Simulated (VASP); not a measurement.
# WS2 (P6_3/mmc) in VASP: a series of runs

The runs below take WS2 through relaxation of cell and atoms, with PBE.

Program: VASP 6.6.1. These are calculated values, not measurements. Logs are shortened: lines on timing, memory, paths and dates and some standing lists are left out, and cuts for length are marked.

## 1. The cell of the first run

The structure is hexagonal, space group P6_3/mmc (No. 194). The conventional cell has a = 3.184 Å, b = 3.184 Å, c = 12.978 Å, α = 90.00°, β = 90.00°, γ = 120.00°. W (site symmetry -6m2) has 6 S at 2.41 Å and 6 W at 3.18 Å within 3.2 Å. Within 3.2 Å of S (site symmetry 3m) lie 3 W at 2.41 Å and 7 S at 3.12 to 3.18 Å.

## 2. Relaxation of cell and atoms, PBE

File INCAR:

```
PREC = Accurate
ENCUT = 500
EDIFF = 1E-7
ISMEAR = 0
SIGMA = 0.02
LREAL = False
LASPH = True
NELM = 120
ALGO = Normal
ISIF = 3
LWAVE = False
LCHARG = False
GGA = PE
IBRION = 2
NSW = 100
EDIFFG = -0.01
GGA_COMPAT = False
NELMIN = 4
```

File KPOINTS:

```
regular mesh
0
Gamma
  12 12 2
```

File POSCAR:

```
WS2
1.0
    3.1842228922      0.0000000000      0.0000000000
   -1.5921114461      2.7576179160      0.0000000000
    0.0000000000      0.0000000000     12.9782823600
W S
2 4
Direct
    0.3333333300      0.6666666700      0.2500000000
    0.6666666700      0.3333333300      0.7500000000
    0.3333333300      0.6666666700      0.6298049400
    0.6666666700      0.3333333300      0.1298049400
    0.3333333300      0.6666666700      0.8701950600
    0.6666666700      0.3333333300      0.3701950600
```

Potentials or basis: VASP PAW PBE potentials, release 64 (W_sv, S).

The run is started by

```sh
cat potpaw_PBE.64/W_sv/POTCAR potpaw_PBE.64/S/POTCAR > POTCAR
mpirun -np 1 vasp_std > vasp.out
```

OUTCAR:

```text
PREC = Accurate
   ENCUT = 500
   EDIFF = 1E-7
   ISMEAR = 0
   LREAL = False
   LASPH = True
   NELM = 120
   ISIF = 3
   GGA = PE
   IBRION = 2
   NSW = 100
   EDIFFG = -0.01
   NELMIN = 4

 ion  position               nearest neighbor table
   1  0.333  0.667  0.250-   4 2.41   6 2.41   4 2.41   6 2.41   4 2.41   6 2.41
   2  0.667  0.333  0.750-   3 2.41   5 2.41   3 2.41   5 2.41   3 2.41   5 2.41
   3  0.333  0.667  0.630-   2 2.41   2 2.41   2 2.41
   4  0.667  0.333  0.130-   1 2.41   1 2.41   1 2.41
   5  0.333  0.667  0.870-   2 2.41   2 2.41   2 2.41
   6  0.667  0.333  0.370-   1 2.41   1 2.41   1 2.41

  LATTYP: Found a hexagonal cell.
 ALAT       =     3.1842228922
 C/A-ratio  =     4.0758083838

  Lattice vectors:

 A1 = (   3.1842228922,   0.0000000000,   0.0000000000)
 A2 = (  -1.5921114461,   2.7576179160,   0.0000000000)
 A3 = (   0.0000000000,   0.0000000000,  12.9782823600)

Analysis of symmetry for initial positions (statically):
=====================================================================
 Subroutine PRICEL returns:
 Original cell was already a primitive cell.

 Routine SETGRP: Setting up the symmetry group for a
 hexagonal supercell.

 Subroutine GETGRP returns: Found 24 space group operations
 (whereof 12 operations were pure point group operations)
 out of a pool of 24 trial point group operations.

The static configuration has the point symmetry D_3d.
 The point group associated with its full space group is D_6h.

Analysis of symmetry for dynamics (positions and initial velocities):
=====================================================================
 Subroutine PRICEL returns:
 Original cell was already a primitive cell.

 Routine SETGRP: Setting up the symmetry group for a
 hexagonal supercell.

 Subroutine GETGRP returns: Found 24 space group operations
 (whereof 12 operations were pure point group operations)
 out of a pool of 24 trial point group operations.

The dynamic configuration has the point symmetry D_3d.
 The point group associated with its full space group is D_6h.

 Subroutine INISYM returns: Found 24 space group operations
 (whereof 12 operations are pure point group operations),
 and found     1 'primitive' translations

----------------------------------------------------------------------------------------

                                     Primitive cell

  volume of cell :     113.9606

  direct lattice vectors                    reciprocal lattice vectors
     3.184222892  0.000000000  0.000000000     0.314048367  0.181315909  0.000000000
    -1.592111446  2.757617916  0.000000000     0.000000000  0.362631819  0.000000000
     0.000000000  0.000000000 12.978282360     0.000000000  0.000000000  0.077051799

  length of vectors
     3.184222892  3.184222892 12.978282360     0.362631819  0.362631819  0.077051799

  position of ions in fractional coordinates (direct lattice)
     0.333333330  0.666666670  0.250000000
     0.666666670  0.333333330  0.750000000
     0.333333330  0.666666670  0.629804940
     0.666666670  0.333333330  0.129804940
     0.333333330  0.666666670  0.870195060
     0.666666670  0.333333330  0.370195060

  ion indices of the primitive-cell ions
   primitive index   ion index
                 1           1
                 2           2
                 3           3
                 4           4
                 5           5
                 6           6

----------------------------------------------------------------------------------------

 KPOINTS: regular mesh

Automatic generation of k-mesh.
 Grid dimensions read from file:
 generate k-points for:   12   12    2

 Generating k-lattice:

  Cartesian coordinates                     Fractional coordinates (reciprocal lattice)
     0.026170697  0.015109659  0.000000000     0.083333333 -0.000000000  0.000000000
     0.000000000  0.030219318  0.000000000     0.000000000  0.083333333  0.000000000
     0.000000000  0.000000000  0.038525899     0.000000000  0.000000000  0.500000000

  Length of vectors
     0.030219318  0.030219318  0.038525899

  Shift w.r.t. Gamma in fractional coordinates (k-lattice)
     0.000000000  0.000000000  0.000000000

 Subroutine IBZKPT returns following result:
 ===========================================

 Found     38 irreducible k-points:

 Following reciprocal coordinates:
            Coordinates               Weight
  0.000000  0.000000  0.000000      1.000000
  0.083333  0.000000  0.000000      6.000000
  0.166667  0.000000  0.000000      6.000000
  0.250000  0.000000  0.000000      6.000000
  0.333333  0.000000  0.000000      6.000000
  0.416667  0.000000  0.000000      6.000000
[... 16 lines left out ...]
  0.250000  0.000000  0.500000      6.000000
  0.333333  0.000000  0.500000      6.000000
 [... further k-points ...]
   k-points           NKPTS =     38   k-points in BZ     NKDIM =     38   number of bands    NBANDS=     31
   number of dos      NEDOS =    301   number of ions     NIONS =      6
   total plane-waves  NPLWV =  55296
   dimension x,y,z NGX =    24 NGY =   24 NGZ =   96
   dimension x,y,z NGXF=    48 NGYF=   48 NGZF=  192
   ions per type =               2   4
   NGX,Y,Z   is equivalent  to a cutoff of  12.53, 12.53, 12.30 a.u.
   NGXF,Y,Z  is equivalent  to a cutoff of  25.06, 25.06, 24.59 a.u.
 SYSTEM =  unknown system
   PREC   = accura    normal or accurate (medium, high low for compatibility)
   ISTART =      0    job   : 0-new  1-cont  2-samecut
   ICHARG =      2    charge: 1-file 2-atom 10-const
   ISPIN  =      1    spin polarized calculation?
   LNONCOLLINEAR =      F non collinear calculations
   LSORBIT =      F    spin-orbit coupling
   LASPH  =      T    aspherical Exc in radial PAW
   ENCUT  =  500.0 eV  36.75 Ry    6.06 a.u.   5.81  5.81 23.66*2*pi/ulx,y,z
   NELM   =    120;   NELMIN=  4; NELMDL= -5     # of ELM steps
   EDIFF  = 0.1E-06   stopping-criterion for ELM
   LREAL  =      F    real-space projection
   EDIFFG = -.1E-01   stopping-criterion for IOM
   NSW    =    100    number of steps for IOM
   IBRION =      2    ionic relax: 0-MD 1-quasi-New 2-CG
   NFREE  =      1    steps in history (QN), initial steepest desc. (CG)
   ISIF   =      3    stress and relaxation
   ISYM   =      2    0-nonsym 1-usesym 2-fastsym
   POTIM  = 0.5000    time-step for ionic-motion
   TEBEG  =    0.0;   TEEND  =   0.0 temperature during run
   PSTRESS=    0.0 pullay stress
   NELECT =      52.0000    total number of electrons
   NUPDOWN=      -1.0000    fix difference up-down
   EMIN   =  10.00;   EMAX   =-10.00  energy-range for DOS
   EFERMI =   0.00;   METHOD = LEGACY
   ISMEAR =     0;   SIGMA  =   0.02  broadening in eV -4-tet -1-fermi 0-gaus
   EFERMI_NEDOS =   21; number of points for ismear=-14 and -15
   IALGO  =     38    algorithm
   IMIX   =      4    mixing-type and parameters
     AMIX     =   0.40;   BMIX     =  1.00
     AMIX_MAG =   1.60;   BMIX_MAG =  1.00
  volume/ion in A,a.u.               =      18.99       128.17
  Fermi-wavevector in a.u.,A,eV,Ry     =   1.260350  2.381715 21.612597  1.588481
  Thomas-Fermi vector in A             =   2.393864
   LORBIT       =      0    0 simple, 1 ext, 2 COOP (PROOUT), +10 PAW based schemes
   GGA     = PE    functional components
   LHFCALC =     F    Hartree Fock is set to
   AEXX    =    0.0000 exact exchange contribution
   IVDW    =     0    specifies the selected vdW correction
   LEPSILON=     F    determine dielectric tensor
   LRPA    =     F    only Hartree local field effects (RPA)
 conjugate gradient relaxation of ions
 non-spin polarized calculation
 Gauss-broadening in eV      SIGMA  =   0.02
  energy-cutoff  :      500.00
  volume of cell :      113.96
 maximum number of plane-waves:      2916
 NGX is ok and might be reduce to    24
   NGX = 11   NGY = 11   NGZ = 47

--------------------------------------- Ionic step        1  -------------------------------------------

 number of electron      51.9999996 magnetization

 Free energy of the ion-electron system (eV)
  ---------------------------------------------------
  ext. energy  EPLUGINS =         0.00000000
  ---------------------------------------------------
  free energy    TOTEN  =       -47.32407006 eV

  energy without entropy =      -47.32407006  energy(sigma->0) =      -47.32407006

------------------------ aborting loop because EDIFF is reached ----------------------------------------

  FORCE on cell =-STRESS in cart. coord.  units (eV):
  Direction    XX          YY          ZZ          XY          YZ          ZX
  --------------------------------------------------------------------------------------
  -------------------------------------------------------------------------------------
  Total        0.8294568      0.8294568      1.9949939      0.0000000      0.0000000      0.0000000
  in kB       11.6613696     11.6613696     28.0477085      0.0000000      0.0000000      0.0000000
  external PRESSURE =      17.1234825 kB  Pullay stress =       0.0000000 kB
[... 101 lines left out ...]
  FREE ENERGIE OF THE ION-ELECTRON SYSTEM (eV)
  ---------------------------------------------------
  free  energy   TOTEN  =       -47.3320995218 eV

  energy  without entropy=      -47.3320995218  energy(sigma->0) =      -47.33209952

 E-fermi :   6.1170     XC(G=0): -10.1833

 val. band max:        5.8796076975   @ k =   0.0000   0.0000   0.0000
 cond. band min:       7.2722594889   @ k =   0.1667   0.1667   0.0000
 fundamental gap:      1.3926517914
 Fermi energy:         6.1169579302

 k-point     1 :       0.0000    0.0000    0.0000
  band No.  band energies     occupation
      1     -68.5381      2.00000
      2     -68.5380      2.00000
      3     -32.7625      2.00000
      4     -32.7625      2.00000
      5     -32.6217      2.00000
      6     -32.6217      2.00000
[... 805 lines left out ...]
     30       8.0771      0.00000
     31       9.1980      0.00000

 [... further k-points ...]

[... ionic steps 4 to 15 ...]

--------------------------------------- Ionic step       16  -------------------------------------------

 number of electron      51.9999992 magnetization

------------------------ aborting loop because EDIFF is reached ----------------------------------------

  FORCE on cell =-STRESS in cart. coord.  units (eV):
  Direction    XX          YY          ZZ          XY          YZ          ZX
  --------------------------------------------------------------------------------------
  -------------------------------------------------------------------------------------
  Total       -0.0370665     -0.0370665      0.4334988      0.0000000      0.0000000     -0.0000000
  in kB       -0.4722516     -0.4722516      5.5230528      0.0000000      0.0000000     -0.0000000
  external PRESSURE =       1.5261832 kB  Pullay stress =       0.0000000 kB
[... 65 lines left out ...]
  energy  without entropy=      -47.3561428681  energy(sigma->0) =      -47.35614287

--------------------------------------- Ionic step       18  -------------------------------------------

 number of electron      51.9999991 magnetization

 Free energy of the ion-electron system (eV)
  ---------------------------------------------------
  ext. energy  EPLUGINS =         0.00000000
  ---------------------------------------------------
  free energy    TOTEN  =       -47.35618165 eV

  energy without entropy =      -47.35618165  energy(sigma->0) =      -47.35618165

 E-fermi :   5.2338     XC(G=0):  -9.7465

 val. band max:        5.1026408598   @ k =   0.0000   0.0000   0.0000
 cond. band min:       6.6837412504   @ k =   0.3333   0.3333   0.0000
 fundamental gap:      1.5811003906
 Fermi energy:         5.2338384705

 k-point     1 :       0.0000    0.0000    0.0000
  band No.  band energies     occupation
      1     -69.1713      2.00000
      2     -69.1713      2.00000
      3     -33.3984      2.00000
      4     -33.3984      2.00000
      5     -33.2552      2.00000
      6     -33.2552      2.00000
[... 805 lines left out ...]
     30       7.4431      0.00000
     31       8.5340      0.00000

 [... further k-points ...]

------------------------ aborting loop because EDIFF is reached ----------------------------------------

  FORCE on cell =-STRESS in cart. coord.  units (eV):
  Direction    XX          YY          ZZ          XY          YZ          ZX
  --------------------------------------------------------------------------------------
  -------------------------------------------------------------------------------------
  Total       -0.0540774     -0.0540774     -0.0399462     -0.0000000     -0.0000000      0.0000000
  in kB       -0.6855427     -0.6855427     -0.5064002     -0.0000000     -0.0000000      0.0000000
  external PRESSURE =      -0.6258285 kB  Pullay stress =       0.0000000 kB
[... 21 lines left out ...]
  FREE ENERGIE OF THE ION-ELECTRON SYSTEM (eV)
  ---------------------------------------------------
  free  energy   TOTEN  =       -47.3561816528 eV

  energy  without entropy=      -47.3561816528  energy(sigma->0) =      -47.35618165

 reached required accuracy - stopping structural energy minimisation
```

Run time: 15 min. Hardware: 1 thread of Oxide Virtual Turin-like, shared host; peak memory 0.26 GiB.

What came out:

| Property | Result |
| --- | --- |
| Free energy | -47.3562 eV |
| Relaxed volume | 21.06 Å³/atom |
| Relaxed cell | a = 3.188 Å, b = 3.188 Å, c = 14.358 Å, α = 90.00°, β = 90.00°, γ = 120.00° |
| Space group after relaxing (to 0.1 Å) | P6_3/mmc (No. 194) |
| Energy gained by relaxing | 5.4 meV/atom |
| Ionic steps | 18 |
| Pressure after relaxing | -0.1 GPa |
| Largest force after relaxing | 0.007 eV/Å |
| Band gap on the k mesh | 1.58 eV (least direct gap 1.79 eV) |

Forces in eV/Å, atoms in the order of the input:
```
W    0.000  0.000  0.000
W    0.000  0.000  0.000
S    0.000  0.000  0.007
S    0.000  0.000  0.007
S    0.000  0.000 -0.007
S    0.000  0.000 -0.007
```

Step by step:
| step | energy change (eV) | largest force (eV/Å) | pressure (GPa) | volume (Å³) |
| --- | --- | --- | --- | --- |
| 1 | 0.0000 | 0.2050 | 1.71 | 113.96 |
| 2 | 0.0280 | 0.5935 | -3.50 | 117.34 |
| 3 | -0.0080 | 0.0615 | -0.05 | 115.03 |
| 4 | -0.0080 | 0.0564 | -0.01 | 115.01 |
| 5 | -0.0094 | 0.0691 | 0.09 | 115.06 |
| 6 | -0.0107 | 0.0930 | 0.31 | 115.16 |
| 7 | -0.0116 | 0.0923 | 0.27 | 115.35 |
| 8 | -0.0141 | 0.0896 | 0.17 | 115.89 |
| 9 | -0.0183 | 0.0831 | -0.02 | 116.98 |
| 10 | -0.0241 | 0.0648 | -0.32 | 119.18 |
| 11 | -0.0265 | 0.0026 | -0.72 | 123.61 |
| 12 | -0.0274 | 0.0108 | -0.60 | 123.83 |
| 13 | -0.0294 | 0.0529 | -0.23 | 124.46 |
| 14 | -0.0299 | 0.1444 | 0.55 | 125.72 |
| 15 | -0.0302 | 0.1164 | 0.30 | 125.33 |
| 16 | -0.0315 | 0.0660 | 0.15 | 125.75 |
| 17 | -0.0321 | 0.0234 | -0.11 | 126.53 |
| 18 | -0.0321 | 0.0065 | -0.06 | 126.38 |

Final structure:
```
W S
1.0
     3.18808    0.00000    0.00000
    -1.59404    2.76096    0.00000
     0.00000    0.00000   14.35832
W S
2 4
Direct
  0.33333 0.66667 0.25000
  0.66667 0.33333 0.75000
  0.33333 0.66667 0.64056
  0.66667 0.33333 0.14056
  0.33333 0.66667 0.85944
  0.66667 0.33333 0.35944
```

Caveat: spin-orbit coupling is left out, which moves the levels of the heavy elements; this functional lacks dispersion, which binds layers or chains, so the pressure and a relaxed spacing across them are unreliable. A k mesh can miss the band edges.

[end of part 1 of 2]
